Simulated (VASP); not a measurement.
# Na (C2/m) in VASP: relaxation of cell and atoms with PBE+D3(BJ)

Aim: the relaxation of cell and atoms of Na with PBE+D3(BJ).

Everything below comes from runs of VASP 6.6.1. Logs are shortened: lines on timing, memory, paths and dates and some standing lists are left out, and cuts for length are marked.

## 1. The cell of the first run

Symmetry: C2/m, No. 12, monoclinic system. Conventional cell: a = 6.265 Å, b = 3.662 Å, c = 9.208 Å, α = 90.00°, β = 104.89°, γ = 90.00°. Within 4.7 Å of Na (site symmetry 2/m) lie 12 Na at 3.61 to 3.70 Å. Within 4.7 Å of Na (site symmetry m) lie 12 Na at 3.61 to 3.70 Å.

## 2. Relaxation of cell and atoms, PBE+D3(BJ)

Contents of INCAR:

```
SYSTEM = Na
PREC = Accurate
ENCUT = 500
EDIFF = 1E-7
ISMEAR = 0
SIGMA = 0.1
LREAL = .False.
LASPH = .True.
NELM = 120
ALGO = Normal
ISIF = 3
LWAVE = .False.
LCHARG = .False.
GGA = PE
IVDW = 12
IBRION = 2
NSW = 100
EDIFFG = -0.005
GGA_COMPAT = .False.
NELMIN = 4
```

Contents of KPOINTS:

```
Automatic mesh
0
Gamma
  14 14 6
  0 0 0
```

Contents of POSCAR:

```
Na
1.0
    3.1319948652     -1.8309692593     -0.0407895493
    3.1319948652      1.8309692593     -0.0407895493
   -2.2499665087      0.0000000000      8.9287762219
Na
3
Direct
    0.0000000000      0.0000000000      0.0000000000
    0.2267315367      0.2267315367      0.6666652939
    0.7732684633      0.7732684633      0.3333347061
```

Potentials or basis: VASP PAW PBE potentials, release 64 (Na_pv).

Command:

```
> cat potpaw_PBE.64/Na_pv/POTCAR > POTCAR
> mpirun -np 1 vasp_std > vasp.out
```

OUTCAR:

```text
SYSTEM = Na
   PREC = Accurate
   ENCUT = 500
   EDIFF = 1E-7
   ISMEAR = 0
   LREAL = .False.
   LASPH = .True.
   NELM = 120
   ISIF = 3
   GGA = PE
   IVDW = 12
   IBRION = 2
   NSW = 100
   EDIFFG = -0.005
   NELMIN = 4
 IVDW          = 12

 ion  position               nearest neighbor table
   1  0.000  0.000  0.000-
   2  0.227  0.227  0.667-
   3  0.773  0.773  0.333-

  LATTYP: Found a base centered monoclinic cell.
 ALAT       =     6.2645209308
 B/A-ratio  =     0.5845520446
 C/A-ratio  =     1.4698487826
 COS(beta)  =    -0.2569587218

  Lattice vectors:

 A1 = (   3.1319948652,  -1.8309692593,  -0.0407895493)
 A2 = (   3.1319948652,   1.8309692593,  -0.0407895493)
 A3 = (  -2.2499665087,   0.0000000000,   8.9287762219)

Analysis of symmetry for initial positions (statically):
=====================================================================
 Subroutine PRICEL returns:
 Original cell was already a primitive cell.

 Routine SETGRP: Setting up the symmetry group for a
 base centered monoclinic supercell.

 Subroutine GETGRP returns: Found  4 space group operations
 (whereof  4 operations were pure point group operations)
 out of a pool of  4 trial point group operations.

The static configuration has the point symmetry C_2h.

Analysis of symmetry for dynamics (positions and initial velocities):
=====================================================================
 Subroutine PRICEL returns:
 Original cell was already a primitive cell.

 Routine SETGRP: Setting up the symmetry group for a
 base centered monoclinic supercell.

 Subroutine GETGRP returns: Found  4 space group operations
 (whereof  4 operations were pure point group operations)
 out of a pool of  4 trial point group operations.

The dynamic configuration has the point symmetry C_2h.

 Subroutine INISYM returns: Found  4 space group operations
 (whereof  4 operations are pure point group operations),
 and found     1 'primitive' translations

----------------------------------------------------------------------------------------

                                     Primitive cell

  volume of cell :     102.0696

  direct lattice vectors                    reciprocal lattice vectors
     3.131994865 -1.830969259 -0.040789549     0.160168303 -0.273079407  0.040360886
     3.131994865  1.830969259 -0.040789549     0.160168303  0.273079407  0.040360886
    -2.249966509  0.000000000  8.928776222     0.001463402  0.000000000  0.112366194

  length of vectors
     3.628154359  3.628154359  9.207898463     0.319147692  0.319147692  0.112375723

  position of ions in fractional coordinates (direct lattice)
     0.000000000  0.000000000  0.000000000
     0.226731537  0.226731537  0.666665294
     0.773268463  0.773268463  0.333334706

  ion indices of the primitive-cell ions
   primitive index   ion index
                 1           1
                 2           2
                 3           3

----------------------------------------------------------------------------------------

 KPOINTS: Automatic mesh

Automatic generation of k-mesh.
 Grid dimensions read from file:
 generate k-points for:   14   14    6

 Generating k-lattice:

  Cartesian coordinates                     Fractional coordinates (reciprocal lattice)
     0.011440593 -0.019505672  0.002882920     0.071428571 -0.000000000  0.000000000
     0.011440593  0.019505672  0.002882920    -0.000000000  0.071428571  0.000000000
     0.000243900  0.000000000  0.018727699     0.000000000  0.000000000  0.166666667

  Length of vectors
     0.022796264  0.022796264  0.018729287

  Shift w.r.t. Gamma in fractional coordinates (k-lattice)
     0.000000000  0.000000000  0.000000000

 Subroutine IBZKPT returns following result:
 ===========================================

 Found    324 irreducible k-points:

 Following reciprocal coordinates:
            Coordinates               Weight
  0.000000  0.000000  0.000000      1.000000
  0.071429 -0.000000  0.000000      4.000000
  0.142857 -0.000000  0.000000      4.000000
  0.214286 -0.000000  0.000000      4.000000
  0.285714 -0.000000  0.000000      4.000000
  0.357143 -0.000000  0.000000      4.000000
[... 16 lines left out ...]
  0.214286  0.142857  0.000000      4.000000
  0.285714  0.142857  0.000000      4.000000
 [... further k-points ...]
   k-points           NKPTS =    324   k-points in BZ     NKDIM =    324   number of bands    NBANDS=     14
   number of dos      NEDOS =    301   number of ions     NIONS =      3
   total plane-waves  NPLWV =  54880
   dimension x,y,z NGX =    28 NGY =   28 NGZ =   70
   dimension x,y,z NGXF=    56 NGYF=   56 NGZF=  140
   ions per type =               3
   NGX,Y,Z   is equivalent  to a cutoff of  12.83, 12.83, 12.64 a.u.
   NGXF,Y,Z  is equivalent  to a cutoff of  25.66, 25.66, 25.28 a.u.
 SYSTEM =  Na
   PREC   = accura    normal or accurate (medium, high low for compatibility)
   ISTART =      0    job   : 0-new  1-cont  2-samecut
   ICHARG =      2    charge: 1-file 2-atom 10-const
   ISPIN  =      1    spin polarized calculation?
   LNONCOLLINEAR =      F non collinear calculations
   LSORBIT =      F    spin-orbit coupling
   LASPH  =      T    aspherical Exc in radial PAW
   ENCUT  =  500.0 eV  36.75 Ry    6.06 a.u.   6.61  6.61 16.79*2*pi/ulx,y,z
   NELM   =    120;   NELMIN=  4; NELMDL= -5     # of ELM steps
   EDIFF  = 0.1E-06   stopping-criterion for ELM
   LREAL  =      F    real-space projection
   EDIFFG = -.5E-02   stopping-criterion for IOM
   NSW    =    100    number of steps for IOM
   IBRION =      2    ionic relax: 0-MD 1-quasi-New 2-CG
   NFREE  =      1    steps in history (QN), initial steepest desc. (CG)
   ISIF   =      3    stress and relaxation
   ISYM   =      2    0-nonsym 1-usesym 2-fastsym
   POTIM  = 0.5000    time-step for ionic-motion
   TEBEG  =    0.0;   TEEND  =   0.0 temperature during run
   PSTRESS=    0.0 pullay stress
   NELECT =      21.0000    total number of electrons
   NUPDOWN=      -1.0000    fix difference up-down
   EMIN   =  10.00;   EMAX   =-10.00  energy-range for DOS
   EFERMI =   0.00;   METHOD = LEGACY
   ISMEAR =     0;   SIGMA  =   0.10  broadening in eV -4-tet -1-fermi 0-gaus
   EFERMI_NEDOS =   21; number of points for ismear=-14 and -15
   IALGO  =     38    algorithm
   IMIX   =      4    mixing-type and parameters
     AMIX     =   0.40;   BMIX     =  1.00
     AMIX_MAG =   1.60;   BMIX_MAG =  1.00
  volume/ion in A,a.u.               =      34.02       229.60
  Fermi-wavevector in a.u.,A,eV,Ry     =   0.966457  1.826339 12.708369  0.934039
  Thomas-Fermi vector in A             =   2.096260
   LORBIT       =      0    0 simple, 1 ext, 2 COOP (PROOUT), +10 PAW based schemes
   GGA     = PE    functional components
   LHFCALC =     F    Hartree Fock is set to
   AEXX    =    0.0000 exact exchange contribution
   IVDW    =    12    specifies the selected vdW correction
   LEPSILON=     F    determine dielectric tensor
   LRPA    =     F    only Hartree local field effects (RPA)
 conjugate gradient relaxation of ions
 non-spin polarized calculation
 Gauss-broadening in eV      SIGMA  =   0.10
  energy-cutoff  :      500.00
  volume of cell :      102.07
 maximum number of plane-waves:      2630
   NGX = 13   NGY = 13   NGZ = 33

--------------------------------------- Ionic step        1  -------------------------------------------

 number of electron      21.0000004 magnetization

 Free energy of the ion-electron system (eV)
  ---------------------------------------------------
  ext. energy  EPLUGINS =         0.00000000
  ---------------------------------------------------
  free energy    TOTEN  =        -3.91968682 eV

  energy without entropy =       -3.91411334  energy(sigma->0) =       -3.91690008

------------------------ aborting loop because EDIFF is reached ----------------------------------------

 Edisp (eV)   -0.50142

 E8    (eV) :    -0.2438

  FORCE on cell =-STRESS in cart. coord.  units (eV):
  Direction    XX          YY          ZZ          XY          YZ          ZX
  --------------------------------------------------------------------------------------
  -------------------------------------------------------------------------------------
  Total      -0.01801    -0.00814    -0.00643     0.00000     0.00000    -0.00023
  in kB      -0.28277    -0.12772    -0.10091     0.00000     0.00000    -0.00366
  external pressure =       -0.17 kB  Pullay stress =        0.00 kB

 VOLUME and BASIS-vectors are now :
 -----------------------------------------------------------------------------
  energy-cutoff  :      500.00
  volume of cell :      102.07
      direct lattice vectors                 reciprocal lattice vectors
     3.131994865 -1.830969259 -0.040789549     0.160168303 -0.273079407  0.040360886
     3.131994865  1.830969259 -0.040789549     0.160168303  0.273079407  0.040360886
    -2.249966509  0.000000000  8.928776222     0.001463402  0.000000000  0.112366194
[... 42 lines left out ...]
 POSITION                                       TOTAL-FORCE (eV/Angst)
 -----------------------------------------------------------------------------------
      0.00000      0.00000     -0.00000         0.000000      0.000000      0.000000
     -0.07974      0.00000      5.93340        -0.000017      0.000000      0.000061
      4.09256      0.00000      2.91287         0.000017      0.000000     -0.000061
 -----------------------------------------------------------------------------------
    total drift:                                0.000000     -0.000000     -0.000000

  FREE ENERGIE OF THE ION-ELECTRON SYSTEM (eV)
  ---------------------------------------------------
  free  energy   TOTEN  =        -4.4211191170 eV

  energy  without entropy=       -4.4155474655  energy(sigma->0) =       -4.41833329

--------------------------------------- Ionic step        3  -------------------------------------------

 number of electron      21.0000003 magnetization

 Free energy of the ion-electron system (eV)
  ---------------------------------------------------
  ext. energy  EPLUGINS =         0.00000000
  ---------------------------------------------------
  free energy    TOTEN  =        -3.91867528 eV

  energy without entropy =       -3.91310896  energy(sigma->0) =       -3.91589212

 E-fermi :   0.5955     XC(G=0):  -6.7354

 val. band max:        0.5931820664   @ k =  -0.0714   0.4286   0.1667
 cond. band min:       0.5960238228   @ k =   0.5000   0.0714   0.5000
 fundamental gap:      0.0028417564
 Fermi energy:         0.5955058661

 k-point     1 :       0.0000    0.0000    0.0000
  band No.  band energies     occupation
      1     -24.2769      2.00000
      2     -24.2767      2.00000
      3     -24.2468      2.00000
      4     -24.2455      2.00000
      5     -24.2452      2.00000
      6     -24.2443      2.00000
      7     -24.2407      2.00000
      8     -24.2406      2.00000
      9     -24.2403      2.00000
     10      -2.8750      2.00000
     11      -0.9402      2.00000
     12      -0.9400      2.00000
     13       4.5747      0.00000
     14       4.5761      0.00000

 k-point     2 :       0.0714   -0.0000    0.0000
  band No.  band energies     occupation
      1     -24.2778      2.00000
      2     -24.2751      2.00000
      3     -24.2481      2.00000
      4     -24.2469      2.00000
      5     -24.2459      2.00000
      6     -24.2450      2.00000
      7     -24.2425      2.00000
      8     -24.2409      2.00000
      9     -24.2407      2.00000
     10      -2.7937      2.00000
[... 362 lines left out ...]
 k-point    24 :       0.2857    0.1429    0.0000
  band No.  band energies     occupation
      1     -24.2794      2.00000
      2     -24.2710      2.00000
      3     -24.2612      2.00000
      4     -24.2595      2.00000
      5     -24.2555      2.00000
      6     -24.2506      2.00000
      7     -24.2497      2.00000
      8     -24.2458      2.00000
      9     -24.2440      2.00000
     10      -1.8629      2.00000
     11      -0.5734      2.00000
     12       0.6275      0.65143
     13       4.2860      0.00000
     14       6.2667      0.00000

 [... further k-points ...]

------------------------ aborting loop because EDIFF is reached ----------------------------------------

 Edisp (eV)   -0.50246

 E8    (eV) :    -0.2443

  FORCE on cell =-STRESS in cart. coord.  units (eV):
  Direction    XX          YY          ZZ          XY          YZ          ZX
  --------------------------------------------------------------------------------------
  -------------------------------------------------------------------------------------
  Total      -0.00345     0.00146     0.00166     0.00000     0.00000    -0.00044
  in kB      -0.05423     0.02292     0.02611     0.00000     0.00000    -0.00692
  external pressure =       -0.00 kB  Pullay stress =        0.00 kB

 VOLUME and BASIS-vectors are now :
 -----------------------------------------------------------------------------
  energy-cutoff  :      500.00
  volume of cell :      101.86
      direct lattice vectors                 reciprocal lattice vectors
     3.128366314 -1.830010992 -0.040819658     0.160354718 -0.273222403  0.040379988
     3.128366314  1.830010992 -0.040819658     0.160354718  0.273222403  0.040379988
    -2.247493301  0.000000000  8.925117870     0.001466787  0.000000000  0.112412700

 POSITION                                       TOTAL-FORCE (eV/Angst)
 -----------------------------------------------------------------------------------
      0.00000      0.00000     -0.00000         0.000000      0.000000      0.000000
     -0.07975      0.00000      5.93156         0.000227      0.000000      0.000068
      4.08899      0.00000      2.91192        -0.000227      0.000000     -0.000068
 -----------------------------------------------------------------------------------
    total drift:                                0.000000      0.000000     -0.000000

  FREE ENERGIE OF THE ION-ELECTRON SYSTEM (eV)
  ---------------------------------------------------
  free  energy   TOTEN  =        -4.4211306039 eV

  energy  without entropy=       -4.4155642876  energy(sigma->0) =       -4.41834745

 reached required accuracy - stopping structural energy minimisation
```

Run time: 10 min. Hardware: 1 thread of Oxide Virtual Turin-like, shared host; peak memory 0.43 GiB.

What came out:

* Free energy: -4.4211 eV
* Relaxed volume: 33.95 Å³/atom
* Relaxed cell: a = 3.625 Å, b = 3.625 Å, c = 9.204 Å, α = 102.81°, β = 102.81°, γ = 60.65°
* Space group after relaxing (to 0.1 Å): C2/m (No. 12)
* Energy gained by relaxing: 0.0 meV/atom
* Ionic steps: 3
* Pressure after relaxing: 0.0 GPa
* Band gap on the k mesh: zero (an odd number of electrons rules out a gap without spin polarisation)
* Dispersion energy per atom: -0.167 eV

Final structure:
```xyz
3
Lattice="3.1284 -1.8300 -0.0408 3.1284 1.8300 -0.0408 -2.2475 0.0000 8.9251" Properties=species:S:1:pos:R:3 pbc="T T T"
Na    0.0000    0.0000    0.0000
Na   -0.0797    0.0000    5.9316
Na    4.0890    0.0000    2.9119
```
